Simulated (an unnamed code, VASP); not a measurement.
## One calculation of BPt, two programs

```
B Pt
1.0
     0.00000    2.12837    2.12837
     2.12837    0.00000    2.12837
     2.12837    2.12837    0.00000
B Pt
1 1
Direct
  0.50000 0.50000 0.50000
  0.00000 0.00000 0.00000
```

Change from the starting cell: species swapped into the AlN type (Fm-3m, No. 225).

Alike in both runs: task relaxation of cell and atoms; functional PBE; k mesh 8 × 8 × 8; occupations gaussian, width 0.1 eV; no spin polarisation.

|  | VASP | unnamed code |
| --- | --- | --- |
| version | VASP 6.6.1 | unnamed code |
| potentials or method | VASP PAW PBE potentials, release 64 (B, Pt), cutoff 600 eV | scalar-relativistic, plane waves, PAW |
| valence electrons in the cell | 13 | 21 |

|  | VASP | unnamed code | unnamed code less VASP |
| --- | --- | --- | --- |
| gap on the k mesh at the Fermi level, each at its own relaxed structure (eV) | none | none | - |
| relaxed volume (Å³/atom) | 11.60 | 11.59 | -0.012 |
| relaxed cell length with the largest relative difference (Å) | 3.202 | 3.201 | -0.0011 |

A gap of «none» marks a metal or a gap that the smearing closes. VASP's potentials hold 13 valence electrons a cell and the unnamed code's 21, so a difference there can come from the potentials and not from the codes.

Neither program's run includes spin-orbit coupling. Noted on VASP's run: the volume moved by over 15 %.

Time and hardware:

|  | VASP | unnamed code |
| --- | --- | --- |
| wall time | not given | 4.4 s |
| run on | 1 core | 1 thread |
| processor | Intel Xeon Platinum 8481C (Sapphire Rapids) | Intel Xeon Platinum 8259CL (Skylake/Cascade Lake) |
| launch command | `mpirun -np 1 vasp_std > vasp.out` | `dft run input.yaml --threads 1 --pin off --max-ram 2560MiB --backend cpu --events-out ev --progress --plain --runs-dir out` |

Each time is that of a single run on a host shared with other jobs, which can slow it. The unnamed code's time covers its whole relaxation, of 5 steps. The unnamed code was a development build. These times show the scale of the cost.
